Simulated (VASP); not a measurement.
Input of a VASP 6.6.1 run:

File INCAR:

```
SYSTEM = TiO
ALGO = Normal ; EDIFF = 1E-7
ENCUT = 520 ; GGA = PS
ISIF = 2 ; ISMEAR = 0
LASPH = .True. ; LCHARG = .False.
LREAL = .False. ; LWAVE = .False.
NBANDS = 26 ; NELM = 60
PREC = Accurate ; SIGMA = 0.1
```

File KPOINTS:

```
k-points
0
Gamma
  8 8 4
  0 0 0
```

POSCAR

```
TiO
1.0
    2.8514707066     -0.0186689576      0.0252839089
   -1.4419031449      2.5007213170     -0.0140188111
    0.0493645122     -0.0031040501      5.6366670166
Ti O
2 2
Direct
    0.3630438548      0.6707408381      0.2568738809
    0.6864664936      0.3345497843      0.7217019283
    0.0198768609      0.0681682329     -0.0084931828
    0.0579966001      0.0243690062      0.4966656685
```

Potentials or basis: VASP PAW PBE potentials, release 64 (Ti_sv, O).

Command:

```sh
$ cat potpaw_PBE.64/Ti_sv/POTCAR potpaw_PBE.64/O/POTCAR > POTCAR
$ mpirun -np 1 vasp_std > vasp.out
```

Question: Estimate the pressure.

Answer: -9.4 GPa.

Question: What does it give for the largest force?

Answer: 2.759 eV/Å.

Question: Predict the band gap on the k mesh.

Answer: Zero (bands 18 and 19 overlap by 0.07 eV).

Forces on the atoms (eV/Å):
```
Ti   0.050  0.400 -1.907
Ti   0.161  0.536  2.702
O    0.422 -0.563 -0.125
O   -0.632 -0.373 -0.670
```

Caveat: the cell stands under tension; the PAW data sets were made with another functional, which shifts forces and pressure a little; semilocal functionals often make such compounds metallic where correlation or magnetic order opens a gap, which also shifts bond lengths.

Timing: the PBEsol single point behind this (4 atoms in its input) needed 3.9 min of wall time on one MPI rank of Intel Xeon 8259CL. The host was shared with other jobs, which can slow a run.
